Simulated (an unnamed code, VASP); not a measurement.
**One calculation of InP, two programs**

The input INCAR:

```
SYSTEM = InP
  ALGO = Normal
  EDIFF = 1E-7
  ENCUT = 520
  ISIF = 2
  ISMEAR = 0
  LASPH = .TRUE.
  LCHARG = .FALSE.
  LREAL = .FALSE.
  LWAVE = .FALSE.
  NBANDS = 16
  NELM = 80
  PREC = Accurate
  SIGMA = 0.02
```

Contents of KPOINTS:

```
k-points
0
G
  10 10 10
  0 0 0
```

Contents of POSCAR:

```
InP
1.0
    0.0000000000      2.8840061518      2.8840061518
    2.8840061518      0.0000000000      2.8840061518
    2.8840061518      2.8840061518      0.0000000000
In P
1 1
Direct
    0.0000000000      0.0000000000      0.0000000000
    0.7500000000      0.7500000000      0.7500000000
```

Input for the unnamed code:

```yaml
crystal:
  lattice:
    - [0.0, 2.8840061518, 2.8840061518]
    - [2.8840061518, 0.0, 2.8840061518]
    - [2.8840061518, 2.8840061518, 0.0]
  atoms:
    - { symbol: In, position: [0.0, 0.0, 0.0] }
    - { symbol: P, position: [0.75, 0.75, 0.75] }
basis:
  ecutwfc: 420
kpoints:
  mp_grid: { grid: [10, 10, 10] }
hamiltonian:
  xc: lda
  pseudopotentials: { kind: paw, paw: { folder: soft_1 } }
scf:
  occupations: { method: gaussian, width: 0.02 }
output:
  forces: true
  stress: true
  eigenvalues: true
```

Alike in both runs: task single point; functional LDA; k mesh 10 × 10 × 10; occupations gaussian, width 0.02 eV; no spin polarisation.

|  | VASP | unnamed code |
| --- | --- | --- |
| version | VASP 6.6.1 | unnamed code |
| potentials or method | VASP PAW LDA potentials, release 64 (In_d, P), cutoff 520 eV | scalar-relativistic, plane waves, PAW |
| valence electrons in the cell | 18 | 18 |

|  | VASP | unnamed code | unnamed code less VASP |
| --- | --- | --- | --- |
| gap on the k mesh at the Fermi level (eV) | 0.77 | 0.74 | -0.031 |
| least direct gap on the mesh (eV) | 0.77 | 0.74 | -0.031 |
| pressure (GPa) | 2.3 | 2.3 | -0.03 |

LDA's correlation is that of Perdew and Zunger in VASP and of Perdew and Wang (1992) in the unnamed code.

Run times:

- unnamed code: 1.2 s of wall time on 4 threads of an Intel Xeon Platinum 8375C (Ice Lake), started by `dft run input.yaml --threads 4 --pin off --max-ram 10240MiB --backend cpu --events-out ev --progress --plain --runs-dir out`.

Each time is that of a single run on a host shared with other jobs, which can slow it. A time includes anything else that the run computed. The unnamed code was a development build.
